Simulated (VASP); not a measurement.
**Cd2S: single point with PBEsol**

The system is Cd2S.

```
Cd S
1.0
     3.93826    0.00000    0.00000
    -1.96913    3.41063    0.00000
     0.00000    0.00000    5.68627
Cd S
2 1
Direct
  0.66667 0.33333 0.57875
  0.33333 0.66667 0.95379
  0.33333 0.66667 0.34461
```

This cell differs from its parent crystal: strained.

```json
{"Program": "VASP 6.6.1", "Task": "single point", "Functional": "PBEsol", "Potentials or basis": "VASP PAW PBE potentials, release 64 (Cd, S)", "Cutoff": "520 eV", "k mesh": "12 × 12 × 6", "Occupations": "gaussian, width 0.05 eV", "Spin": "no spin polarisation", "Dipole correction": "no", "Further INCAR settings": "ALGO = Normal; EDIFF = 1e-07; NBANDS = 22"}
```

```yaml
Pressure: 1.0 GPa
Largest_force: 2.790 eV/Å
Band_gap_on_the_k_mesh: zero (bands 15 and 16 overlap by 0.01 eV)
```

Forces on the atoms (eV/Å):
```
Cd   0.000  0.000 -0.020
Cd   0.000  0.000 -2.770
S    0.000  0.000  2.790
```

Stress tensor (GPa, compression positive):
```
-2.82  0.00  0.00
 0.00 -2.82  0.00
 0.00  0.00  8.78
```

Levels at points of the mesh, in eV from the Fermi level:
| k point | band 11 | band 12 | band 13 | band 14 | band 15 | band 16 | band 17 | band 18 | band 19 | band 20 |
| --- | --- | --- | --- | --- | --- | --- | --- | --- | --- | --- |
| (0.00, 0.00, 0.00) | -7.96 | -4.62 | -4.38 | -1.11 | -1.11 | 3.01 | 5.21 | 6.59 | 6.59 | 8.08 |
| (0.50, 0.00, 0.00) | -7.69 | -4.82 | -3.49 | -1.95 | -1.43 | 0.47 | 2.55 | 4.41 | 5.77 | 7.24 |
| (0.00, 0.00, 0.50) | -7.98 | -6.37 | -1.01 | -1.01 | -0.65 | 1.11 | 4.94 | 6.10 | 6.10 | 7.70 |
| (0.50, 0.00, 0.50) | -7.72 | -4.30 | -4.15 | -1.67 | -1.47 | 1.33 | 3.24 | 4.05 | 5.61 | 6.16 |

Run time: 76 s on 1 thread of AMD EPYC 9R45 96-Core Processor (Zen 5), with other jobs on the host, peak memory 0.25 GiB.

Caveat: the cell differs from its parent crystal (strained); the stress differs along the axes, from -3 to 9 GPa; semilocal functionals underestimate gaps, and a narrow one can read as zero; the PAW data sets were made with another functional, which shifts forces and pressure a little.
